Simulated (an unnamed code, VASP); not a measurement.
**Two plane-wave programs on InGaN**

```
In Ga N
1.0
     4.21125    0.00000    0.00000
    -2.10562    3.64705    0.00000
     0.00000    0.00000    3.79896
In Ga N
1 1 1
Direct
  0.33333 0.66667 0.50000
  0.00000 0.00000 0.50000
  0.66667 0.33333 0.00000
```

Change from the starting cell: species swapped into the CaCuGe type (P-6m2, No. 187).

Alike in both runs: task relaxation of cell and atoms; functional PBE; k mesh 6 × 6 × 4; occupations gaussian, width 0.1 eV; collinear spin.

```csv
,VASP,unnamed code
version,VASP 6.6.1,unnamed code
potentials or method,"VASP PAW PBE potentials, release 64 (In_d, Ga_d, N)","scalar-relativistic, plane waves, PAW"
plane-wave cutoff (eV),600,420
valence electrons in the cell,31,31
```

```tsv
	VASP	unnamed code	unnamed code less VASP
gap on the k mesh at the Fermi level, each at its own relaxed structure (eV)	none	none	-
net moment per atom (μB)	0.36	0.35	-0.005
size of the moment on the site where the two differ most (μB)	0.84	1.15	+0.313
relaxed volume (Å³/atom)	18.37	18.39	+0.018
relaxed length of the cell vector where the two differ most in proportion (Å)	3.027	3.044	+0.0172
```

Site moments also hang on the region over which each program counts them. A gap of «none» marks a metal or a gap that the smearing closes.

The k mesh is coarse, so the values compare programs but aren't converged.

How long it took:

- unnamed code: 133 s of wall time on 1 thread of an Intel Xeon at 2.5 GHz (Skylake/Cascade Lake), started by `dft run input.yaml --threads 1 --pin off --max-ram 2560MiB --backend cpu --events-out ev --progress --plain --runs-dir out`.

Each time is that of a single run on a host shared with other jobs, which can slow it. The unnamed code's time covers its whole relaxation, of 8 steps. The unnamed code was a development build.
